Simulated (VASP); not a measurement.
Input of a VASP 6.6.1 run:

The input INCAR:

```
SYSTEM = ScF3
PREC = Accurate
ENCUT = 600
EDIFF = 1E-6
ISMEAR = 0
SIGMA = 0.02
LREAL = .FALSE.
LASPH = .TRUE.
NELM = 120
ALGO = Normal
ISIF = 2
LWAVE = .FALSE.
LCHARG = .FALSE.
GGA = CA
NBANDS = 24
GGA_COMPAT = .FALSE.
```

Contents of KPOINTS:

```
Automatic mesh
0
G
  5 5 5
  0 0 0
```

Contents of POSCAR:

```
ScF3
1.0
    3.9731103536      0.0000000000      0.0000000000
    0.0000000000      3.9731103536      0.0000000000
    0.0000000000      0.0000000000      3.9731103536
Sc F
1 3
Direct
    0.0000000000      0.0000000000      0.0000000000
    0.5000000000      0.0000000000      0.0000000000
    0.0000000000      0.0000000000      0.5000000000
    0.0000000000      0.5000000000      0.0000000000
```

Potentials or basis: VASP PAW LDA potentials, release 64 (Sc_sv, F).

Launch:

```console
$ cat potpaw_LDA.64/Sc_sv/POTCAR potpaw_LDA.64/F/POTCAR > POTCAR
$ mpirun -np 1 vasp_std > vasp.out
```

Task: Estimate the band gap on the k mesh.

Result: 6.40 eV (least direct gap 6.87 eV).

Task: What does it give for the pressure?

Result: 0.6 GPa.

Caveat: an odd mesh through Γ misses points on the zone boundary, where band edges can lie.

The LDA single point behind this (4 atoms in its input) needed 14 s (wall time) on one MPI rank of Intel Xeon (Emerald Rapids). The host was shared with other jobs, which can slow a run.
